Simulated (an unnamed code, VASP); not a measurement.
## Li5GeF in VASP and in the unnamed code

```
CELL_PARAMETERS angstrom
3.90513 0.00000 0.00000
0.00000 3.90513 0.00000
0.00000 0.00000 8.40805
ATOMIC_POSITIONS crystal
Li 0.50000 0.50000 0.00000
Li 0.50000 0.00000 0.69222
Li 0.00000 0.50000 0.30778
Li 0.50000 0.00000 0.30778
Li 0.00000 0.50000 0.69222
Ge 0.00000 0.00000 0.50000
F 0.00000 0.00000 0.00000
```

Change from the starting cell: species swapped into the CeIn5Rh type (P4/mmm, No. 123).

Alike in both runs: functional PBE; k mesh 4 × 4 × 4; occupations gaussian, width 0.1 eV; no spin polarisation.

The unnamed code relaxed the structure, and its values are those at the end. VASP's run is a single point on that final structure, the one shown.

|  | VASP | unnamed code |
| --- | --- | --- |
| version | VASP 6.6.1 | unnamed code |
| potentials or method | VASP PAW PBE potentials, release 64 (Li_sv, Ge_d, F) | scalar-relativistic, plane waves, PAW |
| plane-wave cutoff (eV) | 520 | 420 |
| valence electrons in the cell | 36 | 36 |

```csv
,VASP,unnamed code,unnamed code less VASP
gap on the k mesh at the Fermi level (eV),none,none,-
rms of the force components (eV/Å),0.010,0.009,-0.0010
```

A gap of «none» marks a metal or a gap that the smearing closes.

The k mesh is coarse, so the values compare programs but aren't converged. Noted on VASP's run: the cutoff is under 1.25 times that of the potentials, so the pressure is a little rough.

How long it took:

|  | VASP | unnamed code |
| --- | --- | --- |
| wall time | not given | 49 s |
| run on | 1 core | 1 thread |
| processor | AMD EPYC 7R13 (Zen 3) | Arm Neoverse V2 |
| launch command | `mpirun -np 1 vasp_std > vasp.out` | `dft run input.yaml --threads 1 --pin off --max-ram 2048MiB --backend cpu --events-out ev --progress --plain --runs-dir out` |

Each run was timed once on a host shared with other jobs, which can slow it. The unnamed code's time covers its whole relaxation, of 16 steps. The unnamed code was a development build. These times show the scale of the cost.
